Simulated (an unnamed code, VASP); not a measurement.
Given: the input of a run of VASP 6.6.1 on Ga2O3.

File INCAR:

```
SYSTEM = Ga2O3
PREC = Accurate
ENCUT = 520
EDIFF = 1E-7
ISMEAR = -1
SIGMA = 0.05
LREAL = .False.
LASPH = .True.
NELM = 100
ALGO = Normal
ISIF = 2
LWAVE = .False.
LCHARG = .False.
GGA = PE
NBANDS = 55
```

KPOINTS

```
Automatic mesh
0
Gamma
  3 3 3
  0 0 0
```

POSCAR

```
Ga2O3
1.0
    2.4912496600      1.4383236600      4.4776700000
   -2.4912496600      1.4383236600      4.4776700000
    0.0000000000     -2.8766473200      4.4776700000
Ga O
4 6
Direct
    0.3275383300      0.3730255000      0.4339260900
    0.1226850000      0.1996506100      0.1309869800
    0.6575711600      0.6681613400      0.6067828300
    0.8117986800      0.8606050300      0.8644208700
    0.5719675800      0.9374977000      0.2597667500
    0.2931015800      0.5446146900      0.8991745800
    0.9691647800      0.1972850700      0.5753189600
    0.4882741500      0.0028275800      0.7620414600
    0.7493726300      0.4250905300      0.0293894900
    0.0085261100      0.7912419500      0.4381919900
```

Potentials or basis: VASP PAW PBE potentials, release 64 (Ga_d, O).

Command:

```sh
$ cat potpaw_PBE.64/Ga_d/POTCAR potpaw_PBE.64/O/POTCAR > POTCAR
$ mpirun -np 1 vasp_std > vasp.out
```

Q: Set up the same calculation for the unnamed code. Potentials there: unnamed-code PAW.

A: As run (the cutoff follows the program's own potentials):

The input input.yaml:

```yaml
crystal:
  lattice:
    - [2.49124966, 1.43832366, 4.47767]
    - [-2.49124966, 1.43832366, 4.47767]
    - [0.0, -2.87664732, 4.47767]
  atoms:
    - { symbol: Ga, position: [0.32753833, 0.3730255, 0.43392609] }
    - { symbol: Ga, position: [0.122685, 0.19965061, 0.13098698] }
    - { symbol: Ga, position: [0.65757116, 0.66816134, 0.60678283] }
    - { symbol: Ga, position: [0.81179868, 0.86060503, 0.86442087] }
    - { symbol: O, position: [0.57196758, 0.9374977, 0.25976675] }
    - { symbol: O, position: [0.29310158, 0.54461469, 0.89917458] }
    - { symbol: O, position: [0.96916478, 0.19728507, 0.57531896] }
    - { symbol: O, position: [0.48827415, 0.00282758, 0.76204146] }
    - { symbol: O, position: [0.74937263, 0.42509053, 0.02938949] }
    - { symbol: O, position: [0.00852611, 0.79124195, 0.43819199] }
hamiltonian:
  xc: pbe
  pseudopotentials: { kind: paw }
kpoints:
  mp_grid: { grid: [3, 3, 3] }
scf:
  occupations: { method: fermi_dirac, width: 0.05 }
output:
  forces: true
  stress: true
  eigenvalues: true
```

Potentials or basis: unnamed-code PAW.

The run is started by

```sh
$ dft run input.yaml --threads 4 --pin off --max-ram 11264MiB --backend cpu --events-out ev --progress --plain --runs-dir out
```

Both were run:

|  | VASP | unnamed code | unnamed code less VASP |
| --- | --- | --- | --- |
| gap on the k mesh at the Fermi level (eV) | 1.80 | 1.81 | +0.016 |
| least direct gap on the mesh (eV) | 1.80 | 1.81 | +0.016 |
| pressure (GPa) | 21.6 | 20.9 | -0.78 |
| traceless stress, the component that is largest in VASP (GPa) | 8.65 | 8.78 | +0.126 |
| rms of the force components (eV/Å) | 2.384 | 2.391 | +0.0070 |

Atom by atom the forces differ by 0.027 eV/Å (rms over components).

The k mesh is coarse, so the values compare programs but aren't converged. Noted on the unnamed code's run: odd divisions of the mesh miss points on the zone boundary, where band edges often lie, so the gap on the mesh can be too wide.

Run times:

- unnamed code: 1.8 s of wall time on 4 threads of an Arm Neoverse V2, started by `dft run input.yaml --threads 4 --pin off --max-ram 11264MiB --backend cpu --events-out ev --progress --plain --runs-dir out`.

Each run was timed once on a shared host, so it is rough. A time includes anything else that the run computed. The unnamed code was a development build. These times show the scale of the cost.
